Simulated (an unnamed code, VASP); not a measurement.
## One calculation of B2N3O, two programs

```
B N O
1.0
     2.17518    1.25584    3.57422
    -2.17518    1.25584    3.57422
     0.00000   -2.51168    3.57422
B N O
2 3 1
Direct
  0.12468 0.12468 0.12468
  0.87532 0.87532 0.87532
  0.00000 0.50000 0.50000
  0.50000 0.50000 0.00000
  0.50000 0.00000 0.50000
  0.50000 0.50000 0.50000
```

Change from the starting cell: species swapped into the Nd2Al3Ga type (R-3m, No. 166).

Alike in both runs: task single point; functional PBE; k mesh 6 × 6 × 6; occupations gaussian, width 0.1 eV; no spin polarisation.

|  | VASP | unnamed code |
| --- | --- | --- |
| version | VASP 6.6.1 | unnamed code |
| potentials or method | VASP PAW PBE potentials, release 64 (B, N, O) | scalar-relativistic, plane waves, PAW |
| plane-wave cutoff (eV) | 520 | 420 |
| valence electrons in the cell | 27 | 27 |

|  | VASP | unnamed code | unnamed code less VASP |
| --- | --- | --- | --- |
| gap on the k mesh at the Fermi level (eV) | none | none | - |
| pressure (GPa) | -14.7 | -14.6 | +0.11 |
| traceless stress, the component that is largest in VASP (GPa) | 3.41 | 3.42 | +0.014 |
| rms of the force components (eV/Å) | 0.031 | 0.031 | 0.0000 |

Atom by atom the forces differ by 0.000 eV/Å (rms over components). A gap of «none» marks a metal or a gap that the smearing closes. With one functional, cell and mesh, what is left measures potentials, basis and numerics.

How long it took:

- unnamed code: 2.5 s of wall time on 1 thread of an Intel Xeon at 2.7 GHz, started by `dft run input.yaml --threads 1 --pin off --max-ram 2560MiB --backend cpu --events-out ev --progress --plain --runs-dir out`.

Each time is that of a single run on a host shared with other jobs, which can slow it. A run may also have computed things that aren't shown. The unnamed code was a development build.
